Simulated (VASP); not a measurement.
# ZrS2 in VASP: single point with PBE+D3(BJ)

Aim: the single point of ZrS2 with PBE+D3(BJ).

Program: VASP 6.6.1. These are calculated values, not measurements. Logs are shortened: lines on timing, memory, paths and dates and some standing lists are left out, and cuts for length are marked.

**1. The cell of the first run**

The cell holds a slab with vacuum, 3 atoms: a = 3.649 Å, b = 3.649 Å, c = 19.917 Å, α = 90.00°, β = 90.00°, γ = 120.00°.

**2. Single point, PBE+D3(BJ)**

Contents of INCAR:

```
PREC     = Accurate       # precision mode
ENCUT    = 400            # plane-wave cutoff, eV
EDIFF    = 1E-6           # SCF threshold, eV
ISMEAR   = 0              # smearing method
SIGMA    = 0.05           # smearing width, eV
LREAL    = F              # projectors in reciprocal space
LASPH    = T              # aspherical terms in the spheres
NELM     = 120            # most SCF steps
ALGO     = Normal         # electronic algorithm
ISIF     = 2              # what is computed and relaxed
LWAVE    = F              # write WAVECAR
LCHARG   = T              # write CHGCAR
LDIPOL   = T            
IDIPOL   = 3            
DIPOL    = 0.5 0.5 0.274
GGA      = PE             # functional
IVDW     = 12             # dispersion correction
LELF     = T              # ELF
LVHAR    = T            
LVACPOTAV= T            
NBANDS   = 19             # bands
GGA_COMPAT= F            
NELMDL   = -8
```

Contents of KPOINTS:

```
regular mesh
0
Gamma
  9 9 1
```

Contents of POSCAR:

```
ZrS2
1.0
    3.6492442636      0.0000000000      0.0000000000
   -1.8246221318      3.1603382369      0.0000000000
    0.0000000000      0.0000000000     19.9173085211
Zr S
1 2
Direct
    0.0000000000      0.0000000000      0.2740658586
    0.3333333333      0.6666666667      0.3473013692
    0.6666666667      0.3333333333      0.2008303479
```

Potentials or basis: VASP PAW PBE potentials, release 64 (Zr_sv, S).

Started as:

```
$ cat potpaw_PBE.64/Zr_sv/POTCAR potpaw_PBE.64/S/POTCAR > POTCAR
$ mpirun -np 1 vasp_std > vasp.out
```

OUTCAR:

```text
PREC = Accurate
   ENCUT = 400
   EDIFF = 1E-6
   ISMEAR = 0
   LREAL = F
   LASPH = T
   NELM = 120
   ISIF = 2
   GGA = PE
   IVDW = 12
   NELMDL = -8
 IVDW          = 12

 ion  position               nearest neighbor table
   1  0.000  0.000  0.274-   2 2.56   2 2.56   2 2.56   3 2.56   3 2.56   3 2.56
   2  0.333  0.667  0.347-   1 2.56   1 2.56   1 2.56
   3  0.667  0.333  0.201-   1 2.56   1 2.56   1 2.56

  LATTYP: Found a hexagonal cell.
 ALAT       =     3.6492442636
 C/A-ratio  =     5.4579269247

  Lattice vectors:

 A1 = (   3.6492442636,   0.0000000000,   0.0000000000)
 A2 = (  -1.8246221318,   3.1603382369,   0.0000000000)
 A3 = (   0.0000000000,   0.0000000000,  19.9173085211)

Analysis of symmetry for initial positions (statically):
=====================================================================
 Subroutine PRICEL returns:
 Original cell was already a primitive cell.

 Routine SETGRP: Setting up the symmetry group for a
 hexagonal supercell.

 Subroutine GETGRP returns: Found 12 space group operations
 (whereof  6 operations were pure point group operations)
 out of a pool of 24 trial point group operations.

The static configuration has the point symmetry C_3v.
 The point group associated with its full space group is D_3d.

Analysis of symmetry for dynamics (positions and initial velocities):
=====================================================================
 Subroutine PRICEL returns:
 Original cell was already a primitive cell.

 Routine SETGRP: Setting up the symmetry group for a
 hexagonal supercell.

 Subroutine GETGRP returns: Found 12 space group operations
 (whereof  6 operations were pure point group operations)
 out of a pool of 24 trial point group operations.

The dynamic configuration has the point symmetry C_3v.
 The point group associated with its full space group is D_3d.

 Subroutine INISYM returns: Found 12 space group operations
 (whereof  6 operations are pure point group operations),
 and found     1 'primitive' translations

----------------------------------------------------------------------------------------

                                     Primitive cell

  volume of cell :     229.7033

  direct lattice vectors                    reciprocal lattice vectors
     3.649244264  0.000000000  0.000000000     0.274029341  0.158210914  0.000000000
    -1.824622132  3.160338237  0.000000000     0.000000000  0.316421827  0.000000000
     0.000000000  0.000000000 19.917308521     0.000000000  0.000000000  0.050207587

  length of vectors
     3.649244264  3.649244264 19.917308521     0.316421827  0.316421827  0.050207587

  position of ions in fractional coordinates (direct lattice)
     0.000000000  0.000000000  0.274065859
     0.333333333  0.666666667  0.347301369
     0.666666667  0.333333333  0.200830348

  ion indices of the primitive-cell ions
   primitive index   ion index
                 1           1
                 2           2
                 3           3

----------------------------------------------------------------------------------------

 KPOINTS: regular mesh

Automatic generation of k-mesh.
 Grid dimensions read from file:
 generate k-points for:    9    9    1

 Generating k-lattice:

  Cartesian coordinates                     Fractional coordinates (reciprocal lattice)
     0.030447705  0.017578990  0.000000000     0.111111111  0.000000000  0.000000000
     0.000000000  0.035157981  0.000000000     0.000000000  0.111111111  0.000000000
     0.000000000  0.000000000  0.050207587     0.000000000  0.000000000  1.000000000

  Length of vectors
     0.035157981  0.035157981  0.050207587

  Shift w.r.t. Gamma in fractional coordinates (k-lattice)
     0.000000000  0.000000000  0.000000000

 Subroutine IBZKPT returns following result:
 ===========================================

 Found     12 irreducible k-points:

 Following reciprocal coordinates:
            Coordinates               Weight
  0.000000  0.000000  0.000000      1.000000
  0.111111 -0.000000  0.000000      6.000000
  0.222222  0.000000  0.000000      6.000000
  0.333333  0.000000  0.000000      6.000000
  0.444444  0.000000  0.000000      6.000000
  0.111111  0.111111  0.000000      6.000000
  0.222222  0.111111  0.000000     12.000000
  0.333333  0.111111  0.000000     12.000000
  0.444444  0.111111  0.000000      6.000000
  0.222222  0.222222  0.000000      6.000000
  0.333333  0.222222  0.000000     12.000000
  0.333333  0.333333  0.000000      2.000000
   k-points           NKPTS =     12   k-points in BZ     NKDIM =     12   number of bands    NBANDS=     19
   number of dos      NEDOS =    301   number of ions     NIONS =      3
   total plane-waves  NPLWV =  80640
   dimension x,y,z NGX =    24 NGY =   24 NGZ =  140
   dimension x,y,z NGXF=    48 NGYF=   48 NGZF=  280
   ions per type =               1   2
   NGX,Y,Z   is equivalent  to a cutoff of  10.93, 10.93, 11.69 a.u.
   NGXF,Y,Z  is equivalent  to a cutoff of  21.87, 21.87, 23.37 a.u.
 SYSTEM =  unknown system
   PREC   = accura    normal or accurate (medium, high low for compatibility)
   ISTART =      0    job   : 0-new  1-cont  2-samecut
   ICHARG =      2    charge: 1-file 2-atom 10-const
   ISPIN  =      1    spin polarized calculation?
   LNONCOLLINEAR =      F non collinear calculations
   LSORBIT =      F    spin-orbit coupling
   LASPH  =      T    aspherical Exc in radial PAW
   ENCUT  =  400.0 eV  29.40 Ry    5.42 a.u.   5.95  5.95 32.48*2*pi/ulx,y,z
   NELM   =    120;   NELMIN=  2; NELMDL= -8     # of ELM steps
   EDIFF  = 0.1E-05   stopping-criterion for ELM
   LREAL  =      F    real-space projection
   EDIFFG = 0.1E-04   stopping-criterion for IOM
   NSW    =      0    number of steps for IOM
   IBRION =     -1    ionic relax: 0-MD 1-quasi-New 2-CG
   NFREE  =      0    steps in history (QN), initial steepest desc. (CG)
   ISIF   =      2    stress and relaxation
   ISYM   =      2    0-nonsym 1-usesym 2-fastsym
   POTIM  = 0.5000    time-step for ionic-motion
   TEBEG  =    0.0;   TEEND  =   0.0 temperature during run
   PSTRESS=    0.0 pullay stress
   NELECT =      24.0000    total number of electrons
   NUPDOWN=      -1.0000    fix difference up-down
   EMIN   =  10.00;   EMAX   =-10.00  energy-range for DOS
   EFERMI =   0.00;   METHOD = LEGACY
   ISMEAR =     0;   SIGMA  =   0.05  broadening in eV -4-tet -1-fermi 0-gaus
   EFERMI_NEDOS =   21; number of points for ismear=-14 and -15
   IALGO  =     38    algorithm
   IMIX   =      4    mixing-type and parameters
     AMIX     =   0.40;   BMIX     =  1.00
     AMIX_MAG =   1.60;   BMIX_MAG =  1.00
  volume/ion in A,a.u.               =      76.57       516.70
  Fermi-wavevector in a.u.,A,eV,Ry     =   0.771062  1.457097  8.089170  0.594537
  Thomas-Fermi vector in A             =   1.872400
   LORBIT       =      0    0 simple, 1 ext, 2 COOP (PROOUT), +10 PAW based schemes
   GGA     = PE    functional components
   LHFCALC =     F    Hartree Fock is set to
   AEXX    =    0.0000 exact exchange contribution
   IVDW    =    12    specifies the selected vdW correction
   LEPSILON=     F    determine dielectric tensor
   LRPA    =     F    only Hartree local field effects (RPA)
 non-spin polarized calculation
 Gauss-broadening in eV      SIGMA  =   0.05
  energy-cutoff  :      400.00
  volume of cell :      229.70
 maximum number of plane-waves:      4230
 NGX is ok and might be reduce to    24
   NGX = 11   NGY = 11   NGZ = 65

 dipolmoment           0.000000      0.000000      0.000062 electrons x Angstroem

 number of electron      24.0000006 magnetization

 dipolmoment           0.000000      0.000000     -0.000003 electrons x Angstroem

 Free energy of the ion-electron system (eV)
  ---------------------------------------------------
  ext. energy  EPLUGINS =         0.00000000
  ---------------------------------------------------
  free energy    TOTEN  =       -21.42606375 eV

  energy without entropy =      -21.42606375  energy(sigma->0) =      -21.42606375

 E-fermi :  -2.8264     XC(G=0):  -3.3110

 val. band max:       -3.1577194097   @ k =   0.0000   0.0000   0.0000
 cond. band min:      -2.0318431319   @ k =   0.4444   0.0000   0.0000
 fundamental gap:      1.1258762778
 Fermi energy:        -2.8264177390

 k-point     1 :       0.0000    0.0000    0.0000
  band No.  band energies     occupation
      1     -52.0167      2.00000
      2     -30.0840      2.00000
      3     -29.9244      2.00000
      4     -29.9244      2.00000
      5     -15.5924      2.00000
      6     -14.4448      2.00000
[... 11 lines left out ...]
     18       2.3769      0.00000
     19       2.8746      0.00000

 k-point     2 :       0.1111   -0.0000    0.0000
  band No.  band energies     occupation
      1     -52.0144      2.00000
      2     -30.0770      2.00000
      3     -29.9573      2.00000
      4     -29.9315      2.00000
      5     -15.4662      2.00000
      6     -14.4622      2.00000
[... 11 lines left out ...]
     18       2.7199      0.00000
     19       3.1315      0.00000

 k-point     3 :       0.2222    0.0000    0.0000
  band No.  band energies     occupation
      1     -52.0084      2.00000
      2     -30.0600      2.00000
      3     -30.0383      2.00000
      4     -29.9492      2.00000
      5     -15.1399      2.00000
      6     -14.4985      2.00000
[... 11 lines left out ...]
     18       3.4197      0.00000
     19       3.7335      0.00000

 k-point     4 :       0.3333    0.0000    0.0000
  band No.  band energies     occupation
      1     -52.0015      2.00000
      2     -30.1315      2.00000
      3     -30.0376      2.00000
      4     -29.9693      2.00000
      5     -14.8168      2.00000
      6     -14.4558      2.00000
[... 143 lines left out ...]
     18       4.6887      0.00000
     19       4.7718      0.00000

 k-point    11 :       0.3333    0.2222    0.0000
  band No.  band energies     occupation
      1     -51.9951      2.00000
      2     -30.1544      2.00000
      3     -30.0513      2.00000
      4     -30.0185      2.00000
      5     -14.5493      2.00000
      6     -14.3499      2.00000
[... 11 lines left out ...]
     18       4.7781      0.00000
     19       5.1864      0.00000

 k-point    12 :       0.3333    0.3333    0.0000
  band No.  band energies     occupation
      1     -51.9939      2.00000
      2     -30.1125      2.00000
      3     -30.1125      2.00000
      4     -30.0154      2.00000
      5     -14.4151      2.00000
      6     -14.4151      2.00000
[... 11 lines left out ...]
     18       5.4549      0.00000
     19       5.9366      0.00000

------------------------ aborting loop because EDIFF is reached ----------------------------------------

 Edisp (eV)   -0.73737

 E8    (eV) :    -0.3343

  FORCE on cell =-STRESS in cart. coord.  units (eV):
  Direction    XX          YY          ZZ          XY          YZ          ZX
  --------------------------------------------------------------------------------------
  -------------------------------------------------------------------------------------
  Total      -0.05362    -0.05362    -0.03297     0.00000     0.00000     0.00000
  in kB      -0.37399    -0.37399    -0.22994     0.00000     0.00000     0.00000
  external pressure =       -0.33 kB  Pullay stress =        0.00 kB

 VOLUME and BASIS-vectors are now :
 -----------------------------------------------------------------------------
  energy-cutoff  :      400.00
  volume of cell :      229.70
      direct lattice vectors                 reciprocal lattice vectors
     3.649244264  0.000000000  0.000000000     0.274029341  0.158210914  0.000000000
    -1.824622132  3.160338237  0.000000000     0.000000000  0.316421827  0.000000000
     0.000000000  0.000000000 19.917308521     0.000000000  0.000000000  0.050207587

 POSITION                                       TOTAL-FORCE (eV/Angst)
 -----------------------------------------------------------------------------------
      0.00000      0.00000      5.45865        -0.000000      0.000000     -0.000000
     -0.00000      2.10689      6.91731         0.000000     -0.000000      0.005386
      1.82462      1.05345      4.00000        -0.000000      0.000000     -0.005386
 -----------------------------------------------------------------------------------
    total drift:                                0.000000     -0.000000     -0.000057

  FREE ENERGIE OF THE ION-ELECTRON SYSTEM (eV)
  ---------------------------------------------------
  free  energy   TOTEN  =       -22.1634325258 eV

  energy  without entropy=      -22.1634325258  energy(sigma->0) =      -22.16343253

 vacuum level on the upper side and lower side of the slab         3.235         3.235
```

It took 83 s on 1 thread of Intel Xeon (Emerald Rapids), shared host; peak memory 0.27 GiB.

What came out:

* Free energy: -22.1634 eV
* Largest force: 0.005 eV/Å
* Band gap on the k mesh: 1.13 eV (least direct gap 1.69 eV)
* Dispersion energy per atom: -0.246 eV

Forces on the atoms (eV/Å):
```
Zr   0.000  0.000  0.000
S    0.000  0.000  0.005
S    0.000  0.000 -0.005
```

Levels at points of the mesh, in eV from the valence-band top:
```
           k point  band 10  band 11  band 12  band 13  band 14  band 15
(0.00, 0.00, 0.00)    -0.88     0.00     0.00     1.69     1.69     2.57
```
